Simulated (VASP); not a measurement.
Input of a VASP 6.6.1 run:

File POSCAR:

```
GaC3
1.0
    3.3189480000      0.0000000000      0.0000000000
    0.0000000000      3.3189480000      0.0000000000
    0.0000000000      0.0000000000      3.3189480000
Ga C
1 3
Direct
    0.0000000000      0.0000000000      0.0000000000
    0.0000000000      0.5000000000      0.5000000000
    0.5000000000      0.0000000000      0.5000000000
    0.5000000000      0.5000000000      0.0000000000
```

Contents of INCAR.step1:

```
SYSTEM = GaC3
PREC = Accurate ; ENCUT = 660
ISMEAR = -1 ; SIGMA = 0.1
LREAL = .FALSE. ; LASPH = .TRUE.
NELM = 120 ; NBANDS = 20
GGA = PE ; ALGO = Normal
EDIFF = 1E-5 ; LWAVE = .TRUE.
LCHARG = .FALSE. ; GGA_COMPAT = .FALSE.
```

INCAR.step2

```
SYSTEM = GaC3
PREC = Accurate ; ENCUT = 660
EDIFF = 1E-6 ; ISMEAR = -1
SIGMA = 0.1 ; LREAL = .FALSE.
LASPH = .TRUE. ; NELM = 120
ALGO = Normal ; ISIF = 2
LWAVE = .FALSE. ; LCHARG = .TRUE.
METAGGA = R2SCAN ; LMIXTAU = .TRUE.
LELF = .TRUE. ; LVHAR = .TRUE.
NBANDS = 20 ; ISTART = 1
GGA_COMPAT = .FALSE.
```

File KPOINTS:

```
Automatic mesh
0
Gamma
  6 6 6
  0.5 0.5 0.5
```

Potentials or basis: VASP PAW PBE potentials, release 64 (Ga_d, C).

The run is started by

```bash
$ cat potpaw_PBE.64/Ga_d/POTCAR potpaw_PBE.64/C/POTCAR > POTCAR
$ cp INCAR.step1 INCAR
$ mpirun -np 1 vasp_std > vasp.out
$ cp INCAR.step2 INCAR
$ mpirun -np 1 vasp_std > vasp.out
```

(1) Predict the pressure.

(2) Predict the band gap on the k mesh.

Answers

(1) -1.0 GPa.

(2) zero (an odd number of electrons rules out a gap without spin polarisation).

Caveat: the PAW data sets were made with another functional, which shifts forces and pressure a little; an odd number of electrons without spin polarisation forces a metal; a magnetic or distorted state may lie lower.

Run time: the r2SCAN single point behind this (4 atoms in its input) took 30 s of wall time on one MPI rank of Intel Xeon 8481C. The host was shared with other jobs.
